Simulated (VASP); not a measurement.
# MgS (F-43m) in VASP: single point with PBEsol

Aim: the single point of MgS with PBEsol.

Program: VASP 6.6.1. These are calculated values, not measurements. Logs are shortened: lines on timing, memory, paths and dates and some standing lists are left out, and cuts for length are marked.

### Step 1. The cell of the first run

The structure is cubic, space group F-43m (No. 216). Conventional cell: a = 5.652 Å, b = 5.652 Å, c = 5.652 Å, α = 90.00°, β = 90.00°, γ = 90.00°. Mg (site symmetry -43m) has 4 S at 2.45 Å within 3.2 Å. S (site symmetry -43m) has 4 Mg at 2.45 Å within 3.2 Å.

### Step 2. Single point, PBEsol, non-collinear spin, zero start, spin-orbit coupling

Input file INCAR:

```
SYSTEM = MgS
ALGO = Normal
EDIFF = 1E-6
ENCUT = 600
GGA = PS
GGA_COMPAT = .False.
ISIF = 2
ISMEAR = 0
LASPH = .True.
LCHARG = .False.
LNONCOLLINEAR = .True.
LORBIT = 11
LORBMOM = .True.
LREAL = .False.
LSORBIT = .True.
LWAVE = .False.
MAGMOM = 0 0 0 0 0 0
NBANDS = 20
NELM = 200
PREC = Accurate
SIGMA = 0.02
```

Input file KPOINTS:

```
k-points
0
Gamma
  8 8 8
  0 0 0
```

Input file POSCAR:

```
MgS
1.0
    0.0000000000      2.8257734648      2.8257734648
    2.8257734648      0.0000000000      2.8257734648
    2.8257734648      2.8257734648      0.0000000000
Mg S
1 1
Direct
    0.0000000000      0.0000000000      0.0000000000
    0.2500000000      0.2500000000      0.2500000000
```

Potentials or basis: VASP PAW PBE potentials, release 64 (Mg, S).

The run is started by

```console
> cat potpaw_PBE.64/Mg/POTCAR potpaw_PBE.64/S/POTCAR > POTCAR
> mpirun -np 1 vasp_ncl > vasp.out
```

OUTCAR:

```text
SYSTEM = MgS
   EDIFF = 1E-6
   ENCUT = 600
   GGA = PS
   ISIF = 2
   ISMEAR = 0
   LASPH = .True.
   LNONCOLLINEAR = .True.
   LORBIT = 11
   LREAL = .False.
   LSORBIT = .True.
   NELM = 200
   PREC = Accurate

 ion  position               nearest neighbor table
   1  0.000  0.000  0.000-   2 2.45   2 2.45   2 2.45   2 2.45
   2  0.250  0.250  0.250-   1 2.45   1 2.45   1 2.45   1 2.45

  LATTYP: Found a face centered cubic cell.
 ALAT       =     5.6515469296

  Lattice vectors:

 A1 = (   0.0000000000,   2.8257734648,   2.8257734648)
 A2 = (   2.8257734648,   0.0000000000,   2.8257734648)
 A3 = (   2.8257734648,   2.8257734648,   0.0000000000)

Analysis of symmetry for initial positions (statically):
=====================================================================
 Subroutine PRICEL returns:
 Original cell was already a primitive cell.

 Routine SETGRP: Setting up the symmetry group for a
 face centered cubic supercell.

 Subroutine GETGRP returns: Found 24 space group operations
 (whereof 24 operations were pure point group operations)
 out of a pool of 48 trial point group operations.

The static configuration has the point symmetry T_d .

Analysis of symmetry for dynamics (positions and initial velocities):
=====================================================================
 Subroutine PRICEL returns:
 Original cell was already a primitive cell.

 Routine SETGRP: Setting up the symmetry group for a
 face centered cubic supercell.

 Subroutine GETGRP returns: Found 24 space group operations
 (whereof 24 operations were pure point group operations)
 out of a pool of 48 trial point group operations.

The dynamic configuration has the point symmetry T_d .

Analysis of structural, dynamic, and magnetic symmetry:
=====================================================================
 Subroutine PRICEL returns:
 Original cell was already a primitive cell.

 Routine SETGRP: Setting up the symmetry group for a
 face centered cubic supercell.

 Subroutine GETGRP returns: Found 24 space group operations
 (whereof 24 operations were pure point group operations)
 out of a pool of 48 trial point group operations.

The overall configuration has the point symmetry T_d .

 Subroutine INISYM returns: Found 24 space group operations
 (whereof 24 operations are pure point group operations),
 and found     1 'primitive' translations

----------------------------------------------------------------------------------------
[... 728 lines left out ...]
 -----------------------------------------------------------------------------------
    total drift:                                0.000000      0.000000      0.000000

  FREE ENERGIE OF THE ION-ELECTRON SYSTEM (eV)
  ---------------------------------------------------
  free  energy   TOTEN  =        -8.9189114866 eV

  energy  without entropy=       -8.9189114866  energy(sigma->0) =       -8.91891149

 orbital moment (x)

 # of ion     p       d       tot
 ----------------------------------------
  1         0.000  -0.000  -0.000
  2        -0.000   0.000  -0.000
 ----------------------------------------
           -0.000  -0.000  -0.000

 orbital moment (y)

 # of ion     p       d       tot
 ----------------------------------------
  1         0.000   0.000   0.000
  2        -0.000   0.000  -0.000
 ----------------------------------------
           -0.000   0.000   0.000

 orbital moment (z)

 # of ion     p       d       tot
 ----------------------------------------
  1         0.000  -0.000   0.000
  2         0.000   0.000   0.000
 ----------------------------------------
            0.000  -0.000   0.000

 Spin-Orbit-Coupling matrix elements

 Ion:    1  E_soc:     -0.0000460
 l=   1
     0.0000000    -0.0000077    -0.0000077
    -0.0000077     0.0000000    -0.0000077
    -0.0000077    -0.0000077     0.0000000
 l=   2
     0.0000000    -0.0000000     0.0000000    -0.0000000    -0.0000000
    -0.0000000     0.0000000    -0.0000000    -0.0000000    -0.0000000
     0.0000000    -0.0000000     0.0000000    -0.0000000     0.0000000
    -0.0000000    -0.0000000    -0.0000000     0.0000000    -0.0000000
    -0.0000000    -0.0000000     0.0000000    -0.0000000     0.0000000
 l=   3
     0.0000000     0.0000000     0.0000000     0.0000000     0.0000000     0.0000000     0.0000000
     0.0000000     0.0000000     0.0000000     0.0000000     0.0000000     0.0000000     0.0000000
     0.0000000     0.0000000     0.0000000     0.0000000     0.0000000     0.0000000     0.0000000
     0.0000000     0.0000000     0.0000000     0.0000000     0.0000000     0.0000000     0.0000000
     0.0000000     0.0000000     0.0000000     0.0000000     0.0000000     0.0000000     0.0000000
     0.0000000     0.0000000     0.0000000     0.0000000     0.0000000     0.0000000     0.0000000
     0.0000000     0.0000000     0.0000000     0.0000000     0.0000000     0.0000000     0.0000000

 Ion:    2  E_soc:     -0.0016449
 l=   1
     0.0000000    -0.0002741    -0.0002741
    -0.0002741     0.0000000    -0.0002741
    -0.0002741    -0.0002741     0.0000000
 l=   2
     0.0000000     0.0000000     0.0000000     0.0000000     0.0000000
     0.0000000     0.0000000     0.0000000     0.0000000     0.0000000
     0.0000000     0.0000000     0.0000000     0.0000000     0.0000000
     0.0000000     0.0000000     0.0000000     0.0000000     0.0000000
     0.0000000     0.0000000     0.0000000     0.0000000     0.0000000
 l=   3
     0.0000000     0.0000000     0.0000000     0.0000000     0.0000000     0.0000000     0.0000000
     0.0000000     0.0000000     0.0000000     0.0000000     0.0000000     0.0000000     0.0000000
     0.0000000     0.0000000     0.0000000     0.0000000     0.0000000     0.0000000     0.0000000
     0.0000000     0.0000000     0.0000000     0.0000000     0.0000000     0.0000000     0.0000000
     0.0000000     0.0000000     0.0000000     0.0000000     0.0000000     0.0000000     0.0000000
     0.0000000     0.0000000     0.0000000     0.0000000     0.0000000     0.0000000     0.0000000
     0.0000000     0.0000000     0.0000000     0.0000000     0.0000000     0.0000000     0.0000000

 total charge

# of ion       s       p       d       tot
------------------------------------------
    1        0.165   0.147   0.039   0.351
    2        1.305   2.485   0.000   3.789
--------------------------------------------------
tot          1.470   2.632   0.039   4.140

 magnetization (x)

# of ion       s       p       d       tot
------------------------------------------
    1       -0.000   0.000   0.000  -0.000
    2        0.000  -0.000   0.000  -0.000
--------------------------------------------------
tot         -0.000  -0.000   0.000  -0.000

 magnetization (y)

# of ion       s       p       d       tot
------------------------------------------
    1        0.000   0.000   0.000   0.000
    2        0.000  -0.000   0.000  -0.000
--------------------------------------------------
tot          0.000  -0.000   0.000  -0.000

 magnetization (z)

# of ion       s       p       d       tot
------------------------------------------
    1       -0.000  -0.000   0.000  -0.000
    2       -0.000  -0.000   0.000  -0.000
--------------------------------------------------
tot         -0.000  -0.000   0.000  -0.000
```

Wall time 2.2 min (1 thread of Intel Xeon 8481C, shared host); peak memory 0.34 GiB.

What came out:

```yaml
Free_energy: -8.9189 eV
Pressure: -0.1 GPa
Net_moment: 0.00 μB per cell
Valence_electrons_inside_the_program's_atomic_spheres: Mg 0.35; S 3.79
```

Moments on the atoms (μB; x, y, z):
```
Mg  0.00 0.00 0.00
S   0.00 0.00 0.00
```

Caveat: the PAW data sets were made with another functional, which shifts forces and pressure a little.
